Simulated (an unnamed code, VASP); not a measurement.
**InSe in VASP and in the unnamed code**

```
Se In
1.0
     3.96243    0.00000    0.00000
    -1.98121    3.43156    0.00000
     0.00000    0.00000   51.19979
Se In
4 4
Direct
  0.00000 0.00000 0.33178
  0.00000 0.00000 0.43496
  0.66667 0.33333 0.49085
  0.66667 0.33333 0.59401
  0.66667 0.33333 0.35656
  0.66667 0.33333 0.41007
  0.33333 0.66667 0.51571
  0.33333 0.66667 0.56922
```

Alike in both runs: functional LDA; k mesh 9 × 9 × 1; occupations gaussian, width 0.02 eV; no spin polarisation.

The unnamed code relaxed the structure, and its values are those at the end. VASP's run is a single point on that final structure, the one shown.

|  | VASP | unnamed code |
| --- | --- | --- |
| version | VASP 6.6.1 | unnamed code |
| potentials or method | VASP PAW LDA potentials, release 64 (Se, In_d) | plane-wave PAW, scalar-relativistic |
| plane-wave cutoff (eV) | 400 | 420 |
| valence electrons in the cell | 76 | 116 |

VASP gave:

* gap on the k mesh at the Fermi level (eV): 1.01
* rms of the force components (eV/Å): 0.013

Task: Which values does the unnamed code return?

Result: gap on the k mesh at the Fermi level (eV): 1.00; rms of the force components (eV/Å): 0.000.

LDA's correlation is that of Perdew and Zunger in VASP and of Perdew and Wang (1992) in the unnamed code. VASP's potentials hold 76 valence electrons a cell and the unnamed code's 116, so a difference there can come from the potentials and not from the codes. The unnamed code's warnings: slab cell height set.

How long it took:

- unnamed code: 74 s of wall time on 8 threads of an Arm Neoverse V2, started by `dft run input.yaml --threads 8 --pin off --max-ram 18432MiB --backend cpu --events-out ev --progress --plain --runs-dir out`.

Each run was timed once on a shared host, so it is rough. The unnamed code's time covers its whole relaxation, of 8 steps. The unnamed code was a development build.
